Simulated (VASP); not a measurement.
Runs of VASP 6.6.1 on TiAs (zincblende type). The structure is that of space group F-43m (No. 216), or close to it. The cells are those of the table. 

| task | cell | cutoff (eV) | gap on the mesh (eV) | pressure (GPa) |
| --- | --- | --- | --- | --- |
| electric field gradients | a = 4.006 Å, angles 60.0°, 2 atoms | 400 | none | (b) |
| electric field gradients | a = 4.108 Å, angles 60.0°, 2 atoms | 400 | none | -1.8 |
| electric field gradients | a = 4.041 Å, angles 60.0°, 2 atoms | 400 | none | (a) |
| electric field gradients | a = 4.075 Å, angles 60.0°, 2 atoms | 400 | none | -0.1 |
| relaxation of cell and atoms | relaxed from a = 4.224 Å, angles 60.0°, 2 atoms | 500 | none | 0.0 |
| single point | a = 4.142 Å, angles 60.0°, 2 atoms | 500 | none | -3.1 |

Alike in all rows: level PBE; potentials or basis VASP PAW PBE potentials, release 64 (Ti_sv, As); no spin polarisation; k mesh 12 × 12 × 12; smearing fermi-dirac 0.03 eV.

Task: Estimate the missing entries.

Result: (a) 1.9; (b) 4.2.

Caveats: an odd number of electrons without spin polarisation forces a metal; a magnetic or distorted state may lie lower; the cell stands under pressure (at least some runs); the cell stands under tension (at least some runs).

A k mesh can miss the band edges, and the runs leave out spin-orbit coupling on As.

A gap of «none» marks levels without a gap at the run's occupations.

Timing: 6 timed runs behind this (inputs of 2 atoms) took 21 s to 2.1 min of wall time each (median 59 s), on one MPI rank of Intel Xeon (Emerald Rapids) or Intel Xeon 8481C. For example: PBE single point, 49 s; PBE cell relaxation, 2.1 min. Launch command: `mpirun -np 1 vasp_std > vasp.out`. Each time covers all that its run computed. The hosts were shared with other jobs, which can slow a run.
